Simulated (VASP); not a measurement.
# As3Se2 in VASP: notebook

The runs below take As3Se2 through relaxation of cell and atoms, single point, with PBE.

All numbers are computed with VASP 6.6.1; they aren't measurements. Logs are shortened: lines on timing, memory, paths and dates and some standing lists are left out, and cuts for length are marked.

## 1. The cell of the first run

Symmetry: P-3m1, No. 164, trigonal system. Conventional cell: a = 4.200 Å, b = 4.200 Å, c = 8.000 Å, α = 90.00°, β = 90.00°, γ = 120.00°. Within 3.5 Å of As (site symmetry 3m) lie 4 Se at 2.67 to 3.20 Å and 3 As at 3.19 Å. As (site symmetry -3m) has 6 Se at 3.04 Å and 6 As at 3.83 Å within 4.0 Å. Se (site symmetry 3m) has 7 As at 2.67 to 3.20 Å within 3.5 Å.

## 2. Relaxation of cell and atoms, PBE

INCAR reads:

```
ALGO = Normal ; EDIFF = 1E-7
EDIFFG = -0.08 ; ENCUT = 500
GGA = PE ; GGA_COMPAT = F
IBRION = 2 ; ISIF = 3
ISMEAR = 0 ; LASPH = T
LCHARG = F ; LREAL = F
LWAVE = F ; NELM = 120
NELMIN = 4 ; NSW = 36
PREC = Accurate ; SIGMA = 0.2
```

KPOINTS reads:

```
k-points
0
Gamma
  5 5 2
```

POSCAR reads:

```
As3Se2
1.0
    4.2000000000      0.0000000000      0.0000000000
   -2.1000000000      3.6373067000      0.0000000000
    0.0000000000      0.0000000000      8.0000000000
As Se
3 2
Direct
    0.6666666700      0.3333333300      0.3700000000
    0.3333333300      0.6666666700      0.6300000000
    0.0000000000      0.0000000000      0.0000000000
    0.3333333300      0.6666666700      0.2300000000
    0.6666666700      0.3333333300      0.7700000000
```

Potentials or basis: VASP PAW PBE potentials, release 64 (As, Se).

On the command line:

```console
> cat potpaw_PBE.64/As/POTCAR potpaw_PBE.64/Se/POTCAR > POTCAR
> mpirun -np 1 vasp_std > vasp.out
```

OUTCAR:

```text
EDIFF = 1E-7
   EDIFFG = -0.08
   ENCUT = 500
   GGA = PE
   IBRION = 2
   ISIF = 3
   ISMEAR = 0
   LASPH = T
   LREAL = F
   NELM = 120
   NELMIN = 4
   NSW = 36
   PREC = Accurate

 ion  position               nearest neighbor table
   1  0.667  0.333  0.370-   4 2.67   4 2.67   4 2.67
   2  0.333  0.667  0.630-   5 2.67   5 2.67   5 2.67
   3  0.000  0.000  0.000-
   4  0.333  0.667  0.230-   1 2.67   1 2.67   1 2.67
   5  0.667  0.333  0.770-   2 2.67   2 2.67   2 2.67

  LATTYP: Found a hexagonal cell.
 ALAT       =     4.2000000000
 C/A-ratio  =     1.9047619048

  Lattice vectors:

 A1 = (   4.2000000000,   0.0000000000,   0.0000000000)
 A2 = (  -2.1000000000,   3.6373067000,   0.0000000000)
 A3 = (   0.0000000000,   0.0000000000,   8.0000000000)

Analysis of symmetry for initial positions (statically):
=====================================================================
 Subroutine PRICEL returns:
 Original cell was already a primitive cell.

 Routine SETGRP: Setting up the symmetry group for a
 hexagonal supercell.

 Subroutine GETGRP returns: Found 12 space group operations
 (whereof 12 operations were pure point group operations)
 out of a pool of 24 trial point group operations.

The static configuration has the point symmetry D_3d.

Analysis of symmetry for dynamics (positions and initial velocities):
=====================================================================
 Subroutine PRICEL returns:
 Original cell was already a primitive cell.

 Routine SETGRP: Setting up the symmetry group for a
 hexagonal supercell.

 Subroutine GETGRP returns: Found 12 space group operations
 (whereof 12 operations were pure point group operations)
 out of a pool of 24 trial point group operations.

The dynamic configuration has the point symmetry D_3d.

 Subroutine INISYM returns: Found 12 space group operations
 (whereof 12 operations are pure point group operations),
 and found     1 'primitive' translations

----------------------------------------------------------------------------------------

                                     Primitive cell

  volume of cell :     122.2135

  direct lattice vectors                    reciprocal lattice vectors
     4.200000000  0.000000000  0.000000000     0.238095238  0.137464350  0.000000000
    -2.100000000  3.637306700  0.000000000     0.000000000  0.274928699  0.000000000
     0.000000000  0.000000000  8.000000000     0.000000000  0.000000000  0.125000000

  length of vectors
     4.200000000  4.200000004  8.000000000     0.274928700  0.274928699  0.125000000

  position of ions in fractional coordinates (direct lattice)
     0.666666670  0.333333330  0.370000000
     0.333333330  0.666666670  0.630000000
     0.000000000  0.000000000  0.000000000
     0.333333330  0.666666670  0.230000000
     0.666666670  0.333333330  0.770000000

  ion indices of the primitive-cell ions
   primitive index   ion index
                 1           1
                 2           2
                 3           3
                 4           4
                 5           5

----------------------------------------------------------------------------------------

 KPOINTS: k-points

Automatic generation of k-mesh.
 Grid dimensions read from file:
 generate k-points for:    5    5    2

 Generating k-lattice:

  Cartesian coordinates                     Fractional coordinates (reciprocal lattice)
     0.047619048  0.027492870  0.000000000     0.200000000 -0.000000000  0.000000000
     0.000000000  0.054985740  0.000000000     0.000000000  0.200000000  0.000000000
     0.000000000  0.000000000  0.062500000     0.000000000  0.000000000  0.500000000

  Length of vectors
     0.054985740  0.054985740  0.062500000

  Shift w.r.t. Gamma in fractional coordinates (k-lattice)
     0.000000000  0.000000000  0.000000000

 Subroutine IBZKPT returns following result:
 ===========================================

 Found     10 irreducible k-points:

 Following reciprocal coordinates:
            Coordinates               Weight
  0.000000  0.000000  0.000000      1.000000
  0.200000 -0.000000  0.000000      6.000000
  0.400000 -0.000000  0.000000      6.000000
  0.200000  0.200000  0.000000      6.000000
  0.400000  0.200000  0.000000      6.000000
  0.000000  0.000000  0.500000      1.000000
  0.200000 -0.000000  0.500000      6.000000
  0.400000 -0.000000  0.500000      6.000000
  0.200000  0.200000  0.500000      6.000000
  0.400000  0.200000  0.500000      6.000000
   k-points           NKPTS =     10   k-points in BZ     NKDIM =     10   number of bands    NBANDS=     17
   number of dos      NEDOS =    301   number of ions     NIONS =      5
   total plane-waves  NPLWV =  61440
   dimension x,y,z NGX =    32 NGY =   32 NGZ =   60
   dimension x,y,z NGXF=    64 NGYF=   64 NGZF=  120
   ions per type =               3   2
   NGX,Y,Z   is equivalent  to a cutoff of  12.67, 12.67, 12.47 a.u.
   NGXF,Y,Z  is equivalent  to a cutoff of  25.33, 25.33, 24.94 a.u.
 SYSTEM =  unknown system
   PREC   = accura    normal or accurate (medium, high low for compatibility)
   ISTART =      0    job   : 0-new  1-cont  2-samecut
   ICHARG =      2    charge: 1-file 2-atom 10-const
   ISPIN  =      1    spin polarized calculation?
   LNONCOLLINEAR =      F non collinear calculations
   LSORBIT =      F    spin-orbit coupling
   LASPH  =      T    aspherical Exc in radial PAW
   ENCUT  =  500.0 eV  36.75 Ry    6.06 a.u.   7.66  7.66 14.59*2*pi/ulx,y,z
   NELM   =    120;   NELMIN=  4; NELMDL= -5     # of ELM steps
   EDIFF  = 0.1E-06   stopping-criterion for ELM
   LREAL  =      F    real-space projection
   EDIFFG = -.8E-01   stopping-criterion for IOM
   NSW    =     36    number of steps for IOM
   IBRION =      2    ionic relax: 0-MD 1-quasi-New 2-CG
   NFREE  =      1    steps in history (QN), initial steepest desc. (CG)
   ISIF   =      3    stress and relaxation
   ISYM   =      2    0-nonsym 1-usesym 2-fastsym
   POTIM  = 0.5000    time-step for ionic-motion
   TEBEG  =    0.0;   TEEND  =   0.0 temperature during run
   PSTRESS=    0.0 pullay stress
   NELECT =      27.0000    total number of electrons
   NUPDOWN=      -1.0000    fix difference up-down
   EMIN   =  10.00;   EMAX   =-10.00  energy-range for DOS
   EFERMI =   0.00;   METHOD = LEGACY
   ISMEAR =     0;   SIGMA  =   0.20  broadening in eV -4-tet -1-fermi 0-gaus
   EFERMI_NEDOS =   21; number of points for ismear=-14 and -15
   IALGO  =     38    algorithm
   IMIX   =      4    mixing-type and parameters
     AMIX     =   0.40;   BMIX     =  1.00
     AMIX_MAG =   1.60;   BMIX_MAG =  1.00
  volume/ion in A,a.u.               =      24.44       164.95
  Fermi-wavevector in a.u.,A,eV,Ry     =   0.989668  1.870202 13.326137  0.979443
  Thomas-Fermi vector in A             =   2.121284
   LORBIT       =      0    0 simple, 1 ext, 2 COOP (PROOUT), +10 PAW based schemes
   GGA     = PE    functional components
   LHFCALC =     F    Hartree Fock is set to
   AEXX    =    0.0000 exact exchange contribution
   IVDW    =     0    specifies the selected vdW correction
   LEPSILON=     F    determine dielectric tensor
   LRPA    =     F    only Hartree local field effects (RPA)
 conjugate gradient relaxation of ions
 non-spin polarized calculation
 Gauss-broadening in eV      SIGMA  =   0.20
  energy-cutoff  :      500.00
  volume of cell :      122.21
 maximum number of plane-waves:      3126
 NGX is ok and might be reduce to    32
   NGX = 15   NGY = 15   NGZ = 29

--------------------------------------- Ionic step        1  -------------------------------------------

 number of electron      27.0000001 magnetization

 Free energy of the ion-electron system (eV)
  ---------------------------------------------------
  ext. energy  EPLUGINS =         0.00000000
  ---------------------------------------------------
  free energy    TOTEN  =       -18.56805690 eV

  energy without entropy =      -18.49796566  energy(sigma->0) =      -18.53301128

------------------------ aborting loop because EDIFF is reached ----------------------------------------

  FORCE on cell =-STRESS in cart. coord.  units (eV):
  Direction    XX          YY          ZZ          XY          YZ          ZX
  --------------------------------------------------------------------------------------
  -------------------------------------------------------------------------------------
  Total       -2.1606083     -2.1606083     -0.0217020     -0.0000000     -0.0000000      0.0000000
  in kB      -28.3248370    -28.3248371     -0.2845063     -0.0000000     -0.0000000      0.0000000
  external PRESSURE =     -18.9780601 kB  Pullay stress =       0.0000000 kB
[... 98 lines left out ...]
  FREE ENERGIE OF THE ION-ELECTRON SYSTEM (eV)
  ---------------------------------------------------
  free  energy   TOTEN  =       -19.7275870290 eV

  energy  without entropy=      -19.6883955934  energy(sigma->0) =      -19.70799131

 E-fermi :   5.0174     XC(G=0): -10.0108

 val. band max:        4.9525831500   @ k =   0.2000  -0.0000   0.5000
 cond. band min:       5.0754000889   @ k =   0.4000   0.2000   0.0000
 fundamental gap:      0.1228169389
 Fermi energy:         5.0174021693

 k-point     1 :       0.0000    0.0000    0.0000
  band No.  band energies     occupation
      1     -10.8964      2.00000
      2      -8.6324      2.00000
      3      -7.9736      2.00000
      4      -3.2792      2.00000
      5      -3.1200      2.00000
      6       2.0951      2.00000
[... 9 lines left out ...]
     16       6.0699      0.00000
     17       6.0699      0.00000
[... 163 lines left out ...]
      1      -8.4258      2.00000
      2      -8.3196      2.00000
      3      -6.4890      2.00000
      4      -5.7115      2.00000
      5      -4.9483      2.00000
      6      -0.9509      2.00000
[... 9 lines left out ...]
     16       7.3252      0.00000
     17       8.5205      0.00000

[... ionic steps 4 to 25 ...]

--------------------------------------- Ionic step       26  -------------------------------------------

 number of electron      27.0000007 magnetization

------------------------ aborting loop because EDIFF is reached ----------------------------------------

  FORCE on cell =-STRESS in cart. coord.  units (eV):
  Direction    XX          YY          ZZ          XY          YZ          ZX
  --------------------------------------------------------------------------------------
  -------------------------------------------------------------------------------------
  Total        0.1427139      0.1427139      0.6238291     -0.0000000     -0.0000000      0.0000000
  in kB        1.7784344      1.7784344      7.7738676     -0.0000000     -0.0000000      0.0000000
  external PRESSURE =       3.7769121 kB  Pullay stress =       0.0000000 kB
[... 63 lines left out ...]
  energy  without entropy=      -20.9737058655  energy(sigma->0) =      -20.98688483

--------------------------------------- Ionic step       28  -------------------------------------------

 number of electron      27.0000000 magnetization

 Free energy of the ion-electron system (eV)
  ---------------------------------------------------
  ext. energy  EPLUGINS =         0.00000000
  ---------------------------------------------------
  free energy    TOTEN  =       -21.00319853 eV

  energy without entropy =      -20.97763411  energy(sigma->0) =      -20.99041632

 E-fermi :   2.9394     XC(G=0):  -8.9749

 val. band max:        2.8169430315   @ k =   0.0000   0.0000   0.5000
 cond. band min:       3.1421245896   @ k =   0.2000   0.2000   0.5000
 fundamental gap:      0.3251815581
 Fermi energy:         2.9394278177

 k-point     1 :       0.0000    0.0000    0.0000
  band No.  band energies     occupation
      1     -12.2337      2.00000
      2     -10.6657      2.00000
      3     -10.1336      2.00000
      4      -5.5623      2.00000
      5      -4.4874      2.00000
      6       0.6276      2.00000
[... 9 lines left out ...]
     16       4.9545      0.00000
     17       5.3394      0.00000
[... 210 lines left out ...]
  FREE ENERGIE OF THE ION-ELECTRON SYSTEM (eV)
  ---------------------------------------------------
  free  energy   TOTEN  =       -21.0031985256 eV

  energy  without entropy=      -20.9776341107  energy(sigma->0) =      -20.99041632

 reached required accuracy - stopping structural energy minimisation
```

It took 6.5 min on 1 thread of Intel Xeon 8481C, shared host; peak memory 0.25 GiB.

What came out:

```yaml
Free_energy: -21.0032 eV
Relaxed_volume: 26.09 Å³/atom
Relaxed_cell: a = 3.661 Å, b = 3.661 Å, c = 11.237 Å, α = 90.00°, β = 90.00°, γ = 120.00°
Space_group_after_relaxing_to_0.1_Å: P-3m1 (No. 164)
Energy_gained_by_relaxing: 487.0 meV/atom
Ionic_steps: 28
Pressure_after_relaxing: -0.1 GPa
Largest_force_after_relaxing: 0.025 eV/Å
Band_gap_on_the_k_mesh: zero (an odd number of electrons rules out a gap without spin polarisation)
```

Forces in eV/Å, atoms in the order of the input:
```
As   0.000  0.000  0.022
As   0.000  0.000 -0.022
As   0.000  0.000  0.000
Se   0.000  0.000 -0.025
Se   0.000  0.000  0.025
```

Stress tensor (GPa, compression positive):
```
-0.01  0.00  0.00
 0.00 -0.01  0.00
 0.00  0.00 -0.16
```

The path:
| step | energy change (eV) | largest force (eV/Å) | pressure (GPa) | volume (Å³) |
| --- | --- | --- | --- | --- |
| 1 | 0.0000 | 1.7348 | -1.90 | 122.21 |
| 2 | -0.4140 | 1.6380 | -0.90 | 117.15 |
| 3 | -1.1595 | 1.7715 | 5.93 | 102.60 |
| 4 | -1.4140 | 1.7738 | 4.59 | 103.99 |
| 5 | -1.8652 | 1.2492 | 3.38 | 108.15 |
| 6 | -1.8885 | 1.4079 | 3.84 | 109.58 |
| 7 | -2.1059 | 0.8680 | 0.27 | 114.99 |
| 8 | -2.1757 | 0.5418 | -2.43 | 120.34 |
| 9 | -2.2873 | 0.1809 | -1.46 | 118.46 |
| 10 | -2.3267 | 0.4305 | -0.39 | 116.80 |
| 11 | -2.3270 | 0.4882 | -0.26 | 116.62 |
| 12 | -2.3556 | 0.2166 | -0.11 | 115.74 |
| 13 | -2.3624 | 0.2186 | 0.03 | 115.06 |
| 14 | -2.3665 | 0.1593 | 0.14 | 115.08 |
| 15 | -2.3718 | 0.1271 | 0.47 | 115.13 |
| 16 | -2.3750 | 0.1437 | 0.29 | 115.71 |
| 17 | -2.3819 | 0.1880 | -0.22 | 117.44 |
| 18 | -2.3868 | 0.2496 | -1.05 | 120.94 |
| 19 | -2.3882 | 0.2372 | -1.04 | 121.11 |
| 20 | -2.3923 | 0.1970 | -1.00 | 121.62 |
| 21 | -2.3999 | 0.1064 | -0.88 | 122.63 |
| 22 | -2.4105 | 0.1132 | -0.57 | 124.62 |
| 23 | -2.4002 | 0.6739 | 0.40 | 128.51 |
| 24 | -2.4112 | 0.3124 | -0.23 | 125.94 |
| 25 | -2.4192 | 0.2943 | -0.10 | 126.63 |
| 26 | -2.4316 | 0.2559 | 0.38 | 128.57 |
| 27 | -2.4320 | 0.2426 | 0.56 | 129.20 |
| 28 | -2.4351 | 0.0246 | -0.06 | 130.45 |

Final structure:
```yaml
crystal:
  lattice:
    - [3.66121, 0.00000, 0.00000]
    - [-1.83061, 3.17070, 0.00000]
    - [0.00000, 0.00000, 11.23725]
  atoms:
    - { symbol: As, position: [0.66667, 0.33333, 0.43875] }
    - { symbol: As, position: [0.33333, 0.66667, 0.56125] }
    - { symbol: As, position: [0.00000, 0.00000, 0.00000] }
    - { symbol: Se, position: [0.33333, 0.66667, 0.14047] }
    - { symbol: Se, position: [0.66667, 0.33333, 0.85953] }
```

Caveat: the k points lie up to 0.40 Å⁻¹ apart in the final cell, too coarse for converged energies and pressures of a metal; a cell axis changed by over 15 % at a fixed basis, so the end point is rough; this functional lacks dispersion, which binds layers or chains, so the pressure and a relaxed spacing across them are unreliable; an odd number of electrons without spin polarisation forces a metal; a magnetic or distorted state may lie lower.

[end of part 1 of 2]

The gap in the log of VASP goes by the Fermi energy; the results here count the filled bands.